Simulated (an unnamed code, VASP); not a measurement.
TiO: VASP beside the unnamed code

File POSCAR:

```
TiO
1.0
    2.8514707066     -0.0186689576      0.0252839089
   -1.4419031449      2.5007213170     -0.0140188111
    0.0493645122     -0.0031040501      5.6366670166
Ti O
2 2
Direct
    0.3630438548      0.6707408381      0.2568738809
    0.6864664936      0.3345497843      0.7217019283
    0.0198768609      0.0681682329     -0.0084931828
    0.0579966001      0.0243690062      0.4966656685
```

The input INCAR.step1:

```
SYSTEM = TiO
  PREC = Accurate
  ENCUT = 520
  ISMEAR = 0
  SIGMA = 0.1
  LREAL = .False.
  LASPH = .True.
  NELM = 100
  NBANDS = 26
  GGA = PE
  ALGO = Normal
  EDIFF = 1E-4
  LWAVE = .True.
  LCHARG = .False.
```

Contents of INCAR.step2:

```
SYSTEM = TiO
  PREC = Accurate
  ENCUT = 520
  EDIFF = 1E-7
  ISMEAR = 0
  SIGMA = 0.1
  LREAL = .False.
  LASPH = .True.
  NELM = 100
  ALGO = Normal
  ISIF = 2
  LWAVE = .False.
  LCHARG = .False.
  METAGGA = R2SCAN
  LMIXTAU = .True.
  NBANDS = 26
  ISTART = 1
```

The input KPOINTS:

```
regular mesh
0
Gamma
  1 1 1
  0 0 0
```

Input for the unnamed code:

```yaml
crystal:
  lattice:
    - [2.8514707066, -0.0186689576, 0.0252839089]
    - [-1.4419031449, 2.500721317, -0.0140188111]
    - [0.0493645122, -0.0031040501, 5.6366670166]
  atoms:
    - { symbol: Ti, position: [0.3630438548, 0.6707408381, 0.2568738809] }
    - { symbol: Ti, position: [0.6864664936, 0.3345497843, 0.7217019283] }
    - { symbol: O, position: [0.0198768609, 0.0681682329, -0.0084931828] }
    - { symbol: O, position: [0.0579966001, 0.0243690062, 0.4966656685] }
basis:
  ecutwfc: 500
kpoints:
  mp_grid: { grid: [1, 1, 1] }
hamiltonian:
  xc: r2scan
scf:
  occupations: { method: gaussian, width: 0.1 }
output:
  forces: true
  stress: true
  eigenvalues: true
```

Change from the starting cell: kmesh displaced: [1, 1, 1] Gamma-centred.

Alike in both runs: task single point; functional r2SCAN; k mesh 1 × 1 × 1; occupations gaussian, width 0.1 eV; no spin polarisation.

|  | VASP | unnamed code |
| --- | --- | --- |
| version | VASP 6.6.1 | unnamed code |
| potentials or method | VASP PAW PBE potentials, release 64 (Ti_sv, O), cutoff 520 eV | scalar-relativistic, plane waves, PAW |
| valence electrons in the cell | 36 | 36 |

```tsv
	VASP	unnamed code	unnamed code less VASP
gap on the k mesh at the Fermi level (eV)	0.58	0.57	-0.004
least direct gap on the mesh (eV)	0.58	0.57	-0.004
rms of the force components (eV/Å)	1.711	1.692	-0.0191
```

VASP's potentials were made for PBE, not for r2SCAN. Atom by atom the forces differ by 0.022 eV/Å (rms over components).

The k mesh is coarse, so the values compare programs but aren't converged.

How long it took:

|  | VASP | unnamed code |
| --- | --- | --- |
| wall time | not given | 5.6 s |
| run on | 1 core | 1 thread |
| processor | Intel Xeon 6975P-C (Granite Rapids) | Arm Neoverse V2 |
| launch command | `mpirun -np 1 vasp_gam > vasp.out` | `dft run input.yaml --threads 1 --pin off --max-ram 2560MiB --backend cpu --events-out ev --progress --plain --runs-dir out` |

Each run was timed once on a host shared with other jobs, which can slow it. A run may also have computed things that aren't shown. The unnamed code was a development build.
